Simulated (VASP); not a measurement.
# Al36CN36O in VASP: further runs

The runs below take Al36CN36O through single point, with PBE+D3(BJ), PBE.

Everything below comes from runs of VASP 6.6.1. Logs are shortened: lines on timing, memory, paths and dates and some standing lists are left out, and cuts for length are marked.

## 1. The cell of the first run

The cell holds a slab with vacuum, 74 atoms: a = 9.336 Å, b = 9.964 Å, c = 21.788 Å, α = 90.00°, β = 90.00°, γ = 90.00°.

## 2. Single point, PBE+D3(BJ)

Contents of INCAR:

```
PREC = Accurate
ENCUT = 520
EDIFF = 1E-6
ISMEAR = 0
SIGMA = 0.03
LREAL = Auto
LASPH = True
NELM = 120
ALGO = Normal
ISIF = 2
LWAVE = False
LCHARG = False
GGA = PE
IVDW = 12
NBANDS = 192
GGA_COMPAT = False
NELMDL = -8
```

Contents of KPOINTS:

```
Automatic mesh
0
Gamma
  1 1 1
```

Contents of POSCAR:

```
Al36CN36O
1.0
    9.3360000000      0.0000000000      0.0000000000
    0.0000000000      9.9640000000      0.0000000000
    0.0000000000      0.0000000000     21.7884991320
Al N C O
36 36 1 1
Direct
    0.1666666700      0.0000000000      0.1147394300
    0.0000000000      0.2500000000      0.1559702200
    0.0000440541      0.0051443208      0.2392503779
    0.1678455857      0.2563773661      0.2788050293
    0.1639111380      0.0034780127      0.3638672459
    0.0002804369      0.2682156937      0.3909331103
    0.1666666700      0.5000000000      0.1147394300
    0.0000000000      0.7500000000      0.1559702200
    0.0001361241      0.5045394375      0.2394659284
    0.1669223501      0.7545389233      0.2782140280
    0.1691498341      0.4998444388      0.3661295618
    0.0001921765      0.7665057915      0.3915424685
    0.5000000000      0.0000000000      0.1147394300
    0.3333333300      0.2500000000      0.1559702200
    0.3333347509      0.0052720368      0.2390180347
    0.4988219394      0.2563741187      0.2788051551
    0.5027598370      0.0034759506      0.3638694017
    0.3333331353      0.2588429693      0.3989463295
    0.5000000000      0.5000000000      0.1147394300
    0.3333333300      0.7500000000      0.1559702200
    0.3333341622      0.5046206305      0.2393531169
    0.4997446543      0.7545420847      0.2782140951
    0.4975131853      0.4998452761      0.3661277481
    0.3333325997      0.7693113956      0.3923710473
    0.8333333300      0.0000000000      0.1147394300
    0.6666666700      0.2500000000      0.1559702200
    0.6666212988      0.0051452755      0.2392502782
    0.8333306985      0.2552671524      0.2780226241
    0.8333303309      0.0017901329      0.3657878990
    0.6663843880      0.2682280887      0.3909337301
    0.8333333300      0.5000000000      0.1147394300
    0.6666666700      0.7500000000      0.1559702200
    0.6665302547      0.5045383693      0.2394663100
    0.8333335955      0.7558466123      0.2781340209
    0.8333365373      0.5018021108      0.3653544049
    0.6664769516      0.7664915467      0.3915427336
    0.1666666700      0.1885000000      0.1147394300
    0.0000000000      0.4385000000      0.1559702200
    0.0006617023      0.1949895070      0.2402307780
    0.1668813111      0.4463260267      0.2789929775
    0.1660962411      0.1928843369      0.3623069204
    0.0001855013      0.4446627541      0.4008716251
    0.1666666700      0.6885000000      0.1147394300
    0.0000000000      0.9385000000      0.1559702200
   -0.0000114650      0.6947157667      0.2403007523
    0.1671483247      0.9446842057      0.2787610253
    0.1684171286      0.6930679685      0.3635779710
    0.0004593378      0.9430401622      0.4011211644
    0.5000000000      0.1885000000      0.1147394300
    0.3333333300      0.4385000000      0.1559702200
    0.3333343588      0.1947422754      0.2399871245
    0.4997863447      0.4463222786      0.2789929714
    0.5005744565      0.1928838405      0.3623103546
    0.3333338358      0.4391283410      0.4018629661
    0.5000000000      0.6885000000      0.1147394300
    0.3333333300      0.9385000000      0.1559702200
    0.3333338626      0.6945816589      0.2400955976
    0.4995192622      0.9446875219      0.2787613712
    0.4982462135      0.6930664506      0.3635766553
    0.3333333015      0.9487542511      0.4018202399
    0.8333333300      0.1885000000      0.1147394300
    0.6666666700      0.4385000000      0.1559702200
    0.6660025108      0.1949896222      0.2402304741
    0.8333327858      0.4453086155      0.2787997017
    0.8333274649      0.1925215964      0.3629678041
    0.6664791279      0.4446756604      0.4008716766
    0.8333333300      0.6885000000      0.1147394300
    0.6666666700      0.9385000000      0.1559702200
    0.6666780392      0.6947156035      0.2403013699
    0.8333329844      0.9458225374      0.2789681221
    0.8333372521      0.6926293680      0.3628071703
    0.6662091987      0.9430270649      0.4011202526
    0.3333447663      0.1183537275      0.4735096129
    0.3333418353      0.0767286236      0.5225705393
```

Potentials or basis: VASP PAW PBE potentials, release 64 (Al, N, C, O).

On the command line:

```console
$ cat potpaw_PBE.64/Al/POTCAR potpaw_PBE.64/N/POTCAR potpaw_PBE.64/C/POTCAR potpaw_PBE.64/O/POTCAR > POTCAR
$ mpirun -np 1 vasp_gam > vasp.out
```

OUTCAR:

```text
PREC = Accurate
   ENCUT = 520
   EDIFF = 1E-6
   ISMEAR = 0
   LREAL = Auto
   LASPH = True
   NELM = 120
   ISIF = 2
   GGA = PE
   IVDW = 12
   NELMDL = -8
 IVDW          = 12

 ion  position               nearest neighbor table
   1  0.167  0.000  0.115-  37 1.88  56 1.90  44 1.90  20 3.07  14 3.07   8 3.07   2 3.07  13 3.11
                            25 3.11  15 3.12   3 3.13
   2  0.000  0.250  0.156-  38 1.88  37 1.90  61 1.90  39 1.92   3 3.04   1 3.07   7 3.07  25 3.07
                            31 3.07  28 3.08   4 3.10  14 3.11  26 3.11   9 3.12
   3  0.000  0.005  0.239-  70 1.88  46 1.88  39 1.89  44 1.93   2 3.04  34 3.05  28 3.06  10 3.06
                             4 3.08  15 3.11  27 3.11   5 3.12   8 3.12   1 3.13  25 3.13  29 3.17
   4  0.168  0.256  0.279-  51 1.87  39 1.88  40 1.89  41 1.93   6 2.90  18 3.04  21 3.04   9 3.05
                            15 3.07   3 3.08  11 3.08  16 3.09  14 3.09   2 3.10  28 3.12   5 3.13
   5  0.164  0.003  0.364-  48 1.83  60 1.87  41 1.89  46 1.94  12 2.88  24 2.89  29 3.09  18 3.09
                            10 3.10   6 3.10   3 3.12   4 3.13  15 3.15  17 3.16
   6  0.000  0.268  0.391-  42 1.77  41 1.83  65 1.84  11 2.85  35 2.86   4 2.90  28 2.92   5 3.10
                            18 3.12  30 3.12  29 3.13
   7  0.167  0.500  0.115-  43 1.88  50 1.90  38 1.90  20 3.07  14 3.07   8 3.07   2 3.07  19 3.11
                            31 3.11  21 3.13   9 3.13
   8  0.000  0.750  0.156-  44 1.88  43 1.90  67 1.90  45 1.92   9 3.05   7 3.07   1 3.07  25 3.07
                            31 3.07  34 3.08  10 3.09  32 3.11  20 3.11   3 3.12
   9  0.000  0.505  0.239-  40 1.87  64 1.87  45 1.90  38 1.93   8 3.05  28 3.05   4 3.05  10 3.06
                            34 3.07  21 3.11  33 3.11   2 3.12   7 3.13  31 3.13  35 3.15  11 3.18
  10  0.167  0.755  0.278-  57 1.86  45 1.86  46 1.89  47 1.96  12 2.92  24 2.94  21 3.05   9 3.06
                             3 3.06  15 3.06  20 3.08   8 3.09   5 3.10  22 3.11  34 3.11  11 3.18
  11  0.169  0.500  0.366-  54 1.82  42 1.83  47 1.93  40 1.97   6 2.85  18 2.94  23 3.07   4 3.08
                            35 3.14  12 3.14  24 3.14  21 3.16   9 3.18  10 3.18
  12  0.000  0.767  0.392-  48 1.77  71 1.83  47 1.84  29 2.87   5 2.88  10 2.92  34 2.92  24 3.11
                            36 3.12  35 3.12  11 3.14
  13  0.500  0.000  0.115-  49 1.88  56 1.90  68 1.90  32 3.07  14 3.07  20 3.07  26 3.07  25 3.11
                             1 3.11  15 3.12  27 3.13
  14  0.333  0.250  0.156-  50 1.88  37 1.90  49 1.90  51 1.91  15 3.04   7 3.07   1 3.07  13 3.07
                            19 3.07   4 3.09  16 3.09   2 3.11  26 3.11  21 3.12
  15  0.333  0.005  0.239-  58 1.88  46 1.88  51 1.89  56 1.93  14 3.04  22 3.06  10 3.06  16 3.07
                             4 3.07  27 3.11   3 3.11  20 3.12  13 3.12   1 3.12   5 3.15  17 3.15
  16  0.499  0.256  0.279-  51 1.87  63 1.88  52 1.89  53 1.93  30 2.90  18 3.04  21 3.04  33 3.05
                            15 3.07  27 3.08  23 3.08   4 3.09  14 3.09  26 3.10  28 3.12  17 3.13
  17  0.503  0.003  0.364-  72 1.83  60 1.87  53 1.89  58 1.94  36 2.88  24 2.89  29 3.09  18 3.09
                            22 3.10  30 3.10  27 3.12  16 3.13  15 3.15   5 3.16
  18  0.333  0.259  0.399-  54 1.80  41 1.87  53 1.87  73 2.14  11 2.94  23 2.94   4 3.04  16 3.04
                             5 3.09  17 3.09  30 3.12   6 3.12
  19  0.500  0.500  0.115-  55 1.88  50 1.90  62 1.90  32 3.07  14 3.07  20 3.07  26 3.07   7 3.11
                            31 3.11  21 3.13  33 3.13
  20  0.333  0.750  0.156-  56 1.88  43 1.90  55 1.90  57 1.91  21 3.05   7 3.07   1 3.07  19 3.07
                            13 3.07  10 3.08  22 3.08   8 3.11  32 3.11  15 3.12
  21  0.333  0.505  0.239-  40 1.87  52 1.87  57 1.89  50 1.93   4 3.04  16 3.04  20 3.05  10 3.05
                            22 3.05  33 3.11   9 3.11  14 3.12  19 3.13   7 3.13  23 3.16  11 3.16
[... 33 lines left out ...]
   PSTRESS=    0.0 pullay stress
   NELECT =     298.0000    total number of electrons
   NUPDOWN=      -1.0000    fix difference up-down
   EMIN   =  10.00;   EMAX   =-10.00  energy-range for DOS
   EFERMI =   0.00;   METHOD = LEGACY
   ISMEAR =     0;   SIGMA  =   0.03  broadening in eV -4-tet -1-fermi 0-gaus
   EFERMI_NEDOS =   21; number of points for ismear=-14 and -15
   IALGO  =     38    algorithm
   IMIX   =      4    mixing-type and parameters
     AMIX     =   0.40;   BMIX     =  1.00
     AMIX_MAG =   1.60;   BMIX_MAG =  1.00
  volume/ion in A,a.u.               =      27.39       184.84
  Fermi-wavevector in a.u.,A,eV,Ry     =   0.864051  1.632821 10.157905  0.746585
  Thomas-Fermi vector in A             =   1.982092
   LORBIT       =      0    0 simple, 1 ext, 2 COOP (PROOUT), +10 PAW based schemes
   GGA     = PE    functional components
   LHFCALC =     F    Hartree Fock is set to
   AEXX    =    0.0000 exact exchange contribution
   IVDW    =    12    specifies the selected vdW correction
   LEPSILON=     F    determine dielectric tensor
   LRPA    =     F    only Hartree local field effects (RPA)
 non-spin polarized calculation
 Gauss-broadening in eV      SIGMA  =   0.03
  energy-cutoff  :      520.00
  volume of cell :     2026.85
 maximum number of plane-waves:     27324
 NGX is ok and might be reduce to    70
   NGX = 35   NGY = 37   NGZ = 81

 number of electron     298.0000014 magnetization

 Free energy of the ion-electron system (eV)
  ---------------------------------------------------
  ext. energy  EPLUGINS =         0.00000000
  ---------------------------------------------------
  free energy    TOTEN  =      -522.48169789 eV

  energy without entropy =     -522.48169789  energy(sigma->0) =     -522.48169789

 E-fermi :  -0.4188     XC(G=0):  -4.8992

 val. band max:       -0.6219809309   @ k =   0.0000   0.0000   0.0000
 cond. band min:       0.9127459035   @ k =   0.0000   0.0000   0.0000
 fundamental gap:      1.5347268344
 Fermi energy:        -0.4187559586

 k-point     1 :       0.0000    0.0000    0.0000
  band No.  band energies     occupation
      1     -24.5453      2.00000
      2     -16.2266      2.00000
      3     -15.5934      2.00000
      4     -15.5142      2.00000
      5     -15.3675      2.00000
      6     -15.3392      2.00000
[... 153 lines left out ...]
    160       2.9634      0.00000
    161       3.0392      0.00000
 [bands above 161 left out]

------------------------ aborting loop because EDIFF is reached ----------------------------------------

 Edisp (eV)  -14.68473

 E8    (eV) :    -5.9182

  FORCE on cell =-STRESS in cart. coord.  units (eV):
  Direction    XX          YY          ZZ          XY          YZ          ZX
  --------------------------------------------------------------------------------------
  -------------------------------------------------------------------------------------
  Total      19.87074   -17.42610   -14.92727     0.00081    -5.74610    -0.00424
  in kB      15.70734   -13.77491   -11.79965     0.00064    -4.54216    -0.00335
  external pressure =       -3.29 kB  Pullay stress =        0.00 kB

 VOLUME and BASIS-vectors are now :
 -----------------------------------------------------------------------------
  energy-cutoff  :      520.00
  volume of cell :     2026.85
      direct lattice vectors                 reciprocal lattice vectors
     9.336000000  0.000000000  0.000000000     0.107112254  0.000000000  0.000000000
     0.000000000  9.964000000  0.000000000     0.000000000  0.100361301  0.000000000
     0.000000000  0.000000000 21.788499132     0.000000000  0.000000000  0.045895773

 POSITION                                       TOTAL-FORCE (eV/Angst)
 -----------------------------------------------------------------------------------
      1.55600      0.00000      2.50000         0.002916      1.541528      2.068786
      0.00000      2.49100      3.39836         0.026052     -1.206957     -1.536509
      0.00041      0.05126      5.21291         0.000275     -0.000751     -0.004733
      1.56701      2.55454      6.07474        -0.000827     -0.001490      0.003933
      1.53027      0.03465      7.92812         0.001301      0.008407     -0.000922
      0.00262      2.67250      8.51785        -0.001818     -0.015279     -0.012774
[... 66 lines left out ...]
      3.11211      1.17928     10.31706         0.006887      0.325275     -0.840697
      3.11208      0.76452     11.38603         0.000691     -0.316239      0.816512
 -----------------------------------------------------------------------------------
    total drift:                                0.024659      0.030446     -0.020591

  FREE ENERGIE OF THE ION-ELECTRON SYSTEM (eV)
  ---------------------------------------------------
  free  energy   TOTEN  =      -537.1664286572 eV

  energy  without entropy=     -537.1664286572  energy(sigma->0) =     -537.16642866
```

Wall time 16 min (1 thread of Intel Xeon Platinum 8559C (Emerald Rapids), shared host); peak memory 1.6 GiB.

Results:

```
Free energy                : -537.1664 eV
Largest force              : 2.591 eV/Å
Band gap on the k mesh     : 1.53 eV
Dispersion energy per atom : -0.198 eV
```

Forces on the atoms (eV/Å):
```
Al   0.003  1.542  2.069
Al   0.026 -1.207 -1.537
Al   0.000 -0.001 -0.005
Al  -0.001 -0.001  0.004
Al   0.001  0.008 -0.001
Al  -0.002 -0.015 -0.013
Al   0.004  1.510  2.103
Al   0.006 -1.227 -1.561
Al   0.000  0.000 -0.007
Al   0.003  0.001  0.003
Al   0.005  0.011 -0.002
Al   0.000 -0.019 -0.013
Al   0.001  1.542  2.062
Al  -0.004 -1.210 -1.563
Al  -0.002  0.001 -0.002
Al   0.004 -0.002  0.004
Al   0.000  0.010 -0.003
Al  -0.002 -0.026  0.003
Al  -0.001  1.510  2.097
Al  -0.004 -1.224 -1.589
Al  -0.004  0.003 -0.005
Al  -0.001  0.000  0.005
Al   0.006  0.012 -0.002
Al  -0.002 -0.006 -0.009
Al  -0.005  1.534  2.080
Al  -0.023 -1.208 -1.539
Al   0.002  0.001 -0.004
Al  -0.001  0.000  0.004
Al  -0.002  0.015 -0.004
Al   0.004 -0.016 -0.016
Al  -0.005  1.509  2.106
Al  -0.003 -1.228 -1.563
Al   0.002  0.002 -0.005
Al  -0.002  0.002  0.004
Al  -0.001  0.013 -0.006
Al   0.001 -0.014 -0.014
N   -0.005 -0.541  0.574
N    0.002  0.226 -1.095
N    0.001  0.000 -0.006
N   -0.001 -0.001  0.003
N    0.002 -0.010 -0.001
N    0.000  0.016 -0.006
N   -0.004 -0.503  0.601
N    0.003  0.207 -1.067
N   -0.001 -0.002 -0.006
N    0.000  0.001  0.005
N   -0.002 -0.012 -0.002
N    0.001  0.015 -0.007
N    0.004 -0.541  0.574
N   -0.001  0.221 -1.116
N    0.000 -0.001 -0.005
N    0.000 -0.001  0.003
N   -0.003 -0.010 -0.001
N   -0.001  0.010 -0.008
N    0.003 -0.503  0.601
N   -0.001  0.197 -1.104
N    0.000 -0.002 -0.007
N   -0.001  0.000  0.005
N    0.000 -0.011 -0.002
N   -0.001  0.008 -0.008
N    0.000 -0.537  0.591
N   -0.002  0.226 -1.095
N   -0.001 -0.001 -0.006
N   -0.001  0.000  0.003
N    0.000 -0.011 -0.001
N    0.000  0.016 -0.006
N    0.000 -0.496  0.607
N   -0.004  0.207 -1.067
N    0.000 -0.002 -0.006
N   -0.001 -0.001  0.003
N    0.000 -0.010 -0.002
N   -0.001  0.014 -0.007
C    0.007  0.325 -0.841
O    0.001 -0.316  0.817
```

Caveat: the k points lie up to 0.67 Å⁻¹ apart.

(Part 1 of 2 ends here.)
